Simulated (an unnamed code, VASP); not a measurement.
## TaSe2 in VASP and in the unnamed code

The input INCAR:

```
PREC     = Accurate       # precision mode
ENCUT    = 400            # plane-wave cutoff, eV
EDIFF    = 1E-6           # SCF threshold, eV
ISMEAR   = 0              # smearing method
SIGMA    = 0.04           # smearing width, eV
LREAL    = False          # projectors in reciprocal space
LASPH    = True           # aspherical terms in the spheres
NELM     = 120            # most SCF steps
ALGO     = Normal         # electronic algorithm
ISIF     = 2              # what is computed and relaxed
LWAVE    = False          # write WAVECAR
LCHARG   = True           # write CHGCAR
LDIPOL   = True         
IDIPOL   = 3            
DIPOL    = 0.5 0.5 0.376
GGA      = PS             # functional
IVDW     = 12             # dispersion correction
LELF     = True           # ELF
LVHAR    = True         
LVACPOTAV= True         
NBANDS   = 18             # bands
GGA_COMPAT= False        
NELMDL   = -8
```

The input KPOINTS:

```
regular mesh
0
Gamma
  12 12 1
```

The input POSCAR:

```
TaSe2
1.0
    3.3683163417      0.0000000000      0.0000000000
   -1.6841581709      2.9170475199      0.0000000000
    0.0000000000      0.0000000000     25.0200000000
Se Ta
2 1
Direct
    0.6666666667      0.3333333333      0.3087480628
    0.6666666667      0.3333333333      0.4429782847
    0.3333333333      0.6666666667      0.3762366442
```

Input for the unnamed code:

```yaml
crystal:
  lattice:
    - [3.3683163417, 0.0, 0.0]
    - [-1.6841581709, 2.9170475199, 0.0]
    - [0.0, 0.0, 25.02]
  atoms:
    - { symbol: Se, position: [0.6666666667, 0.3333333333, 0.3087480628] }
    - { symbol: Ta, position: [0.3333333333, 0.6666666667, 0.3762366442] }
    - { symbol: Se, position: [0.6666666667, 0.3333333333, 0.4429782847] }
basis:
  ecutwfc: 420
kpoints:
  mp_grid: { grid: [12, 12, 1] }
hamiltonian:
  xc: pbesol
  dispersion: d3bj
  pseudopotentials: { kind: paw, paw: { folder: soft_1 } }
scf:
  occupations: { method: gaussian, width: 0.04 }
  n_extra_bands: 7
  max_iter: 160
output:
  forces: true
  eigenvalues: true
  write_density: true
  write_potential: true
  elf: true
  volumetric_format: npy
efield:
  axis: 3
  dipole_correction: true
```

Alike in both runs: task single point; functional PBEsol; dispersion D3(BJ); k mesh 12 × 12 × 1; occupations gaussian, width 0.04 eV; no spin polarisation.

|  | VASP | unnamed code |
| --- | --- | --- |
| version | VASP 6.6.1 | unnamed code |
| potentials or method | VASP PAW PBE potentials, release 64 (Se, Ta_pv), cutoff 400 eV | scalar-relativistic, plane waves, PAW |
| valence electrons in the cell | 23 | 45 |

The unnamed code gave:

```
gap on the k mesh at the Fermi level (eV) : none
rms of the force components (eV/Å)        : 0.085
```

Q: What did VASP give for the same quantities?

A: gap on the k mesh at the Fermi level (eV): none; rms of the force components (eV/Å): 0.090.

VASP's potentials were made for PBE, not for PBEsol, and the unnamed code warns of the same on its side. A gap of «none» marks a metal or a gap that the smearing closes. VASP's potentials hold 23 valence electrons a cell and the unnamed code's 45, so a difference there can come from the potentials and not from the codes.

Neither program's run includes spin-orbit coupling.

Time and hardware:

- unnamed code: 5.1 s of wall time on 2 threads of an Intel Xeon 6975P-C (Granite Rapids), started by `dft run input.yaml --threads 2 --pin off --max-ram 5120MiB --backend cpu --events-out ev --progress --plain --runs-dir out`.

Each time is that of a single run on a host shared with other jobs, which can slow it. A time includes anything else that the run computed. The unnamed code was a development build.
